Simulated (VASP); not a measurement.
# CaCuPdF6 (a cell with a defect) in VASP: single point with PBE+U

Aim: the single point of CaCuPdF6 (a cell with a defect) with PBE+U.

Program: VASP 6.6.1. These are calculated values, not measurements. Logs are shortened: lines on timing, memory, paths and dates and some standing lists are left out, and cuts for length are marked.

### 1 The cell of the first run

The cell holds a defect, 9 atoms: a = 5.526 Å, b = 5.510 Å, c = 6.127 Å, α = 62.56°, β = 90.89°, γ = 61.65°.

### 2 Single point, PBE+U, collinear spin, ferromagnetic start

Input file INCAR:

```
PREC     = Accurate       # precision mode
ENCUT    = 520            # plane-wave cutoff, eV
EDIFF    = 1E-6           # SCF threshold, eV
ISMEAR   = -1             # smearing method
SIGMA    = 0.0668         # smearing width, eV
LREAL    = F              # projectors in reciprocal space
LASPH    = T              # aspherical terms in the spheres
NELM     = 150            # most SCF steps
ALGO     = Normal         # electronic algorithm
ISIF     = 2              # what is computed and relaxed
LWAVE    = F              # write WAVECAR
LCHARG   = F              # write CHGCAR
ISPIN    = 2              # spin polarisation
MAGMOM   = 0.01 0.1 0.07 0.07 0.05 0.08 0.08 1.32 0.02 # initial moments
LORBIT   = 11             # projections on sites
LMAXMIX  = 4              # l up to which the mixer works
LDAU     = T              # DFT+U
LDAUTYPE = 2            
LDAUL    = -1 -1 2 2      # shell
LDAUU    = 0 0 3.82 2.16  # U, eV
LDAUJ    = 0 0 0 0      
LDAUPRINT= 1            
GGA      = PE             # functional
NELECT   = 74.0         
NBANDS   = 50             # bands
```

Input file KPOINTS:

```
Automatic mesh
0
Gamma
  4 5 4
  0 0 0.5
```

Input file POSCAR:

```
CaCuPdF6
1.0
    2.8351590000      4.7427610000      0.0013260000
   -2.8199660000      4.7339900000      0.0127820000
   -2.8357660000      1.5827020000      5.1956640000
Ca F Pd Cu
1 6 1 1
Direct
    0.5013490000      0.0060760000      0.4952210000
    0.2488660000      0.8390080000      0.7889670000
    0.8960500000      0.4795860000      0.7907710000
    0.6303530000      0.1153050000      0.7927970000
    0.7463390000      0.1682860000      0.2115440000
    0.0704330000      0.5506020000      0.2063430000
    0.3588570000      0.8962350000      0.2011590000
    0.0334420000      0.9706530000      0.0197430000
    0.7368830000      0.5075540000      0.1866540000
```

Potentials or basis: VASP PAW PBE potentials, release 64 (Ca_sv, F, Pd, Cu).

On the command line:

```console
> cat potpaw_PBE.64/Ca_sv/POTCAR potpaw_PBE.64/F/POTCAR potpaw_PBE.64/Pd/POTCAR potpaw_PBE.64/Cu/POTCAR > POTCAR
> mpirun -np 1 vasp_std > vasp.out
```

OUTCAR:

```text
PREC = Accurate
   ENCUT = 520
   EDIFF = 1E-6
   ISMEAR = -1
   LREAL = F
   LASPH = T
   NELM = 150
   ISIF = 2
   ISPIN = 2
   LORBIT = 11
   GGA = PE
   NELECT = 74.0

 ion  position               nearest neighbor table
   1  0.501  0.006  0.495-   5 2.33   3 2.34   4 2.36   7 2.38   2 2.41   6 2.45
   2  0.249  0.839  0.789-   8 2.03   1 2.41
   3  0.896  0.480  0.791-   8 2.17   1 2.34
   4  0.630  0.115  0.793-   8 2.17   1 2.36
   5  0.746  0.168  0.212-   9 1.78   8 2.16   1 2.33
   6  0.070  0.551  0.206-   8 1.95   9 1.98   1 2.45
   7  0.359  0.896  0.201-   8 1.86   9 2.21   1 2.38
   8  0.033  0.971  0.020-   7 1.86   6 1.95   2 2.03   5 2.16   4 2.17   3 2.17
   9  0.737  0.508  0.187-   5 1.78   6 1.98   7 2.21

  LATTYP: Found a triclinic cell.
 ALAT       =     5.6551434054
 B/A-ratio  =     0.9743813279
 C/A-ratio  =     1.0808010771
 COS(alpha) =     0.0103985411
 COS(beta)  =     0.4599602475
 COS(gamma) =     0.5104363985

  Lattice vectors:

 A1 = (  -5.6551250000,  -0.0087710000,   0.0114560000)
 A2 = (  -2.8199660000,   4.7339900000,   0.0127820000)
 A3 = (  -2.8193590000,  -1.5914730000,  -5.1842080000)

Analysis of symmetry for initial positions (statically):
=====================================================================
 Subroutine PRICEL returns:
 Original cell was already a primitive cell.

 Routine SETGRP: Setting up the symmetry group for a
 triclinic supercell.

 Subroutine GETGRP returns: Found  1 space group operations
 (whereof  1 operations were pure point group operations)
 out of a pool of  2 trial point group operations.

The static configuration has the point symmetry C_1 .

Analysis of symmetry for dynamics (positions and initial velocities):
=====================================================================
 Subroutine PRICEL returns:
 Original cell was already a primitive cell.

 Routine SETGRP: Setting up the symmetry group for a
 triclinic supercell.

 Subroutine GETGRP returns: Found  1 space group operations
 (whereof  1 operations were pure point group operations)
 out of a pool of  2 trial point group operations.

The dynamic configuration has the point symmetry C_1 .

Analysis of structural, dynamic, and magnetic symmetry:
=====================================================================
 Subroutine PRICEL returns:
 Original cell was already a primitive cell.

 Routine SETGRP: Setting up the symmetry group for a
 triclinic supercell.

 Subroutine GETGRP returns: Found  1 space group operations
 (whereof  1 operations were pure point group operations)
 out of a pool of  2 trial point group operations.

The overall configuration has the point symmetry C_1 .

 Subroutine INISYM returns: Found  1 space group operations
 (whereof  1 operations are pure point group operations),
 and found     1 'primitive' translations

----------------------------------------------------------------------------------------

                                     Primitive cell

  volume of cell :     139.0058

  direct lattice vectors                    reciprocal lattice vectors
     2.835159000  4.742761000  0.001326000     0.176798273  0.105141984  0.064467237
    -2.819966000  4.733990000  0.012782000    -0.177256546  0.105997665 -0.129034673
    -2.835766000  1.582702000  5.195664000     0.000390953 -0.000287601  0.192769170

  length of vectors
     5.525568769  5.510266141  6.127106889     0.215565514  0.243526867  0.192769781

[... 151 lines left out ...]
 -0.3249  0.5603 -0.0019  0.0119  0.0497
 -0.0063 -0.0019  0.9927  0.0194 -0.0110
  0.0646  0.0119  0.0194  0.5663  0.3474
 -0.0059  0.0497 -0.0110  0.3474  0.7099

 occupancies and eigenvectors

  o =  0.2725  v =  0.0000  0.0000  0.0000  0.0000  0.0000 -0.2746 -0.2433 -0.0316  0.7392 -0.5639      0.0000  0.0000  0.0000  0.0000  0.0000  0.0000  0.0000  0.0000  0.0000  0.0000
  o =  0.3163  v =  0.0000  0.0000  0.0000  0.0000  0.0000  0.5350  0.7602 -0.0041  0.2281 -0.2894      0.0000  0.0000  0.0000  0.0000  0.0000  0.0000  0.0000  0.0000  0.0000  0.0000
  o =  0.9906  v =  0.0000  0.0000  0.0000  0.0000  0.0000  0.2981 -0.2780  0.8013 -0.2305 -0.3723      0.0000  0.0000  0.0000  0.0000  0.0000  0.0000  0.0000  0.0000  0.0000  0.0000
  o =  0.9911  v =  0.2963 -0.2774  0.7979 -0.2496 -0.3692  0.0000  0.0000  0.0000  0.0000  0.0000      0.0000  0.0000  0.0000  0.0000  0.0000  0.0000  0.0000  0.0000  0.0000  0.0000
  o =  0.9975  v =  0.0000  0.0000  0.0000  0.0000  0.0000  0.7350 -0.5341 -0.3925  0.1285  0.0629      0.0000  0.0000  0.0000  0.0000  0.0000  0.0000  0.0000  0.0000  0.0000  0.0000
  o =  0.9975  v = -0.7294  0.5430  0.3937 -0.1192 -0.0621  0.0000  0.0000  0.0000  0.0000  0.0000      0.0000  0.0000  0.0000  0.0000  0.0000  0.0000  0.0000  0.0000  0.0000  0.0000
  o =  0.9994  v =  0.0935  0.0055  0.4537  0.6232  0.6301  0.0000  0.0000  0.0000  0.0000  0.0000      0.0000  0.0000  0.0000  0.0000  0.0000  0.0000  0.0000  0.0000  0.0000  0.0000
  o =  0.9996  v =  0.0000  0.0000  0.0000  0.0000  0.0000 -0.0959 -0.0191 -0.4504 -0.5761 -0.6750      0.0000  0.0000  0.0000  0.0000  0.0000  0.0000  0.0000  0.0000  0.0000  0.0000
  o =  1.0724  v =  0.2791  0.2561  0.0494 -0.6955  0.6086  0.0000  0.0000  0.0000  0.0000  0.0000      0.0000  0.0000  0.0000  0.0000  0.0000  0.0000  0.0000  0.0000  0.0000  0.0000
  o =  1.1043  v = -0.5417 -0.7500  0.0101 -0.2268  0.3040  0.0000  0.0000  0.0000  0.0000  0.0000      0.0000  0.0000  0.0000  0.0000  0.0000  0.0000  0.0000  0.0000  0.0000  0.0000

atom =   9  type =  4  l = 2

 onsite density matrix

spin component  1

  0.9572  0.0049 -0.0103  0.0007 -0.0085
  0.0049  0.9627 -0.0016 -0.0027 -0.0019
 -0.0103 -0.0016  0.9327  0.0023 -0.0112
  0.0007 -0.0027  0.0023  0.9575 -0.0027
 -0.0085 -0.0019 -0.0112 -0.0027  0.9634

spin component  2

  0.9444  0.0021 -0.0115 -0.0022 -0.0083
  0.0021  0.9598 -0.0019 -0.0034 -0.0046
 -0.0115 -0.0019  0.9328  0.0021 -0.0107
 -0.0022 -0.0034  0.0021  0.9564 -0.0028
 -0.0083 -0.0046 -0.0107 -0.0028  0.9606

 occupancies and eigenvectors

  o =  0.9210  v =  0.0000  0.0000  0.0000  0.0000  0.0000  0.5060  0.0520  0.7955  0.0149  0.3290      0.0000  0.0000  0.0000  0.0000  0.0000  0.0000  0.0000  0.0000  0.0000  0.0000
  o =  0.9243  v = -0.3568 -0.0050 -0.8748  0.0422 -0.3251  0.0000  0.0000  0.0000  0.0000  0.0000      0.0000  0.0000  0.0000  0.0000  0.0000  0.0000  0.0000  0.0000  0.0000  0.0000
  o =  0.9497  v =  0.0000  0.0000  0.0000  0.0000  0.0000  0.7205 -0.0405 -0.5198  0.4367  0.1355      0.0000  0.0000  0.0000  0.0000  0.0000  0.0000  0.0000  0.0000  0.0000  0.0000
  o =  0.9530  v =  0.0000  0.0000  0.0000  0.0000  0.0000  0.3560 -0.6359 -0.0511 -0.6154 -0.2958      0.0000  0.0000  0.0000  0.0000  0.0000  0.0000  0.0000  0.0000  0.0000  0.0000
  o =  0.9551  v = -0.2979  0.5224  0.0888  0.7733  0.1803  0.0000  0.0000  0.0000  0.0000  0.0000      0.0000  0.0000  0.0000  0.0000  0.0000  0.0000  0.0000  0.0000  0.0000  0.0000
  o =  0.9568  v =  0.6644 -0.3389 -0.3675  0.4516  0.3236  0.0000  0.0000  0.0000  0.0000  0.0000      0.0000  0.0000  0.0000  0.0000  0.0000  0.0000  0.0000  0.0000  0.0000  0.0000
  o =  0.9624  v =  0.0000  0.0000  0.0000  0.0000  0.0000  0.1721  0.5989 -0.2725 -0.6550  0.3294      0.0000  0.0000  0.0000  0.0000  0.0000  0.0000  0.0000  0.0000  0.0000  0.0000
  o =  0.9658  v = -0.2545 -0.6772  0.2961  0.4306 -0.4511  0.0000  0.0000  0.0000  0.0000  0.0000      0.0000  0.0000  0.0000  0.0000  0.0000  0.0000  0.0000  0.0000  0.0000  0.0000
  o =  0.9680  v =  0.0000  0.0000  0.0000  0.0000  0.0000 -0.2618 -0.4823 -0.1417 -0.0369  0.8230      0.0000  0.0000  0.0000  0.0000  0.0000  0.0000  0.0000  0.0000  0.0000  0.0000
  o =  0.9718  v = -0.5270 -0.3920 -0.0644 -0.1043  0.7440  0.0000  0.0000  0.0000  0.0000  0.0000      0.0000  0.0000  0.0000  0.0000  0.0000  0.0000  0.0000  0.0000  0.0000  0.0000

 number of electron      74.0000004 magnetization       1.9999997

 Free energy of the ion-electron system (eV)
  ---------------------------------------------------
  ext. energy  EPLUGINS =         0.00000000
  ---------------------------------------------------
  free energy    TOTEN  =       -36.04333067 eV

  energy without entropy =      -36.04333042  energy(sigma->0) =      -36.04333055

 E-fermi :   2.3266     XC(G=0):  -9.0913

 val. band max:        1.2634754379   @ k =   0.0000   0.0000   0.3750
 cond. band min:       3.2979431108   @ k =   0.0000  -0.4000   0.1250
 fundamental gap:      2.0344676729
 Fermi energy:         2.3265914560

 spin component 1

 k-point     1 :      -0.0000    0.0000    0.1250
  band No.  band energies     occupation
      1     -39.0779      1.00000
      2     -22.8294      1.00000
      3     -22.6310      1.00000
      4     -22.5780      1.00000
      5     -21.1378      1.00000
      6     -20.8561      1.00000
[... 2489 lines left out ...]
     48       9.8649      0.00000
     49      10.7632      0.00000

 [... further k-points ...]

 [bands above 49 left out]

------------------------ aborting loop because EDIFF is reached ----------------------------------------

  FORCE on cell =-STRESS in cart. coord.  units (eV):
  Direction    XX          YY          ZZ          XY          YZ          ZX
  --------------------------------------------------------------------------------------
  -------------------------------------------------------------------------------------
  Total       10.6663138     18.5202793      7.9984209     -0.8917839      0.8697813      0.8250005
  in kB      122.9396337    213.4642196     92.1895742    -10.2786764     10.0250746      9.5089326
  external PRESSURE =     142.8644758 kB  Pullay stress =       0.0000000 kB

 VOLUME and BASIS-vectors are now :
 -----------------------------------------------------------------------------
  energy-cutoff  :      520.00
  volume of cell :      139.01
      direct lattice vectors                 reciprocal lattice vectors
     2.835159000  4.742761000  0.001326000     0.176798273  0.105141984  0.064467237
    -2.819966000  4.733990000  0.012782000    -0.177256546  0.105997665 -0.129034673
    -2.835766000  1.582702000  5.195664000     0.000390953 -0.000287601  0.192769170

 POSITION                                       TOTAL-FORCE (eV/Angst)
 -----------------------------------------------------------------------------------
     -0.00006      3.19033      2.57374        -0.050923     -0.091701      1.027080
     -3.89773      6.40087      4.11026         1.359758      0.587841     -1.391119
     -1.05441      7.77166      4.11590        -0.590634      0.218130     -0.950276
     -0.78619      4.79023      4.12142         0.285555     -0.724555     -0.897691
      1.04154      4.67118      1.10225         0.230290     -2.201167      1.253927
     -1.93813      3.26717      1.07922         1.548130     -1.665123      2.253819
     -2.08038      6.26312      1.05709         1.740137      4.033523      3.176284
     -2.69838      4.78492      0.11503        -3.360407     -1.812140     -3.982946
      0.12859      6.19303      0.97726        -1.161906      1.655192     -0.489077
 -----------------------------------------------------------------------------------
    total drift:                               -0.000806      0.000543     -0.000715

  FREE ENERGIE OF THE ION-ELECTRON SYSTEM (eV)
  ---------------------------------------------------
  free  energy   TOTEN  =       -36.0433306718 eV

  energy  without entropy=      -36.0433304186  energy(sigma->0) =      -36.04333055

 total charge

# of ion       s       p       d       tot
------------------------------------------
    1        2.019   5.859   0.210   8.088
    2        1.736   4.353   0.000   6.089
    3        1.736   4.346   0.000   6.082
    4        1.735   4.344   0.000   6.079
    5        1.735   4.388   0.000   6.123
    6        1.736   4.382   0.000   6.118
    7        1.738   4.390   0.000   6.128
    8        0.365   0.558   8.682   9.605
    9        0.268   0.237   9.504  10.009
--------------------------------------------------
tot         13.068  32.858  18.396  64.321

 magnetization (x)

# of ion       s       p       d       tot
------------------------------------------
    1        0.002   0.002   0.010   0.013
    2        0.004   0.077   0.000   0.081
    3        0.003   0.053   0.000   0.056
    4        0.003   0.050   0.000   0.053
    5        0.005   0.039   0.000   0.044
    6        0.005   0.058   0.000   0.063
    7        0.005   0.064   0.000   0.069
    8        0.006   0.014   1.582   1.601
    9        0.002   0.002   0.020   0.024
--------------------------------------------------
tot          0.035   0.359   1.611   2.005
```

Run time: 11 min. Hardware: 1 thread of Intel Xeon Platinum 8488C (Sapphire Rapids), shared host; peak memory 0.63 GiB.

Results:

```yaml
Free_energy: -36.0433 eV
Largest_force: 5.517 eV/Å
Net_moment: 2.00 μB per cell
Site_moments: Ca +0.01; F +0.08, +0.06, +0.05, +0.04, +0.07; Pd +1.60; Cu +0.02 μB
Valence_electrons_inside_the_program's_atomic_spheres: Ca 8.09; F 6.09, 6.08, 6.12, 6.13; Pd 9.61; Cu 10.01
```

Forces on the atoms (eV/Å):
```
Ca  -0.051 -0.092  1.027
F    1.360  0.588 -1.391
F   -0.591  0.218 -0.950
F    0.286 -0.725 -0.898
F    0.230 -2.201  1.254
F    1.548 -1.665  2.254
F    1.740  4.034  3.176
Pd  -3.360 -1.812 -3.983
Cu  -1.162  1.655 -0.489
```

Eigenvalues of the final occupation matrices:
```
    site  spin  trace               eigenvalues
site 8 d     1   5.16  0.99 1.00 1.00 1.07 1.10
site 8 d     2   3.58  0.27 0.32 0.99 1.00 1.00
site 9 d     1   4.77  0.92 0.96 0.96 0.97 0.97
site 9 d     2   4.75  0.92 0.95 0.95 0.96 0.97
```

Caveat: the cell carries a net charge on a neutralising background, which shifts energy and pressure; the cell is charged against a uniform background, so pressure and absolute levels hang on convention. The state reached can hang on the start; a lower one may exist.
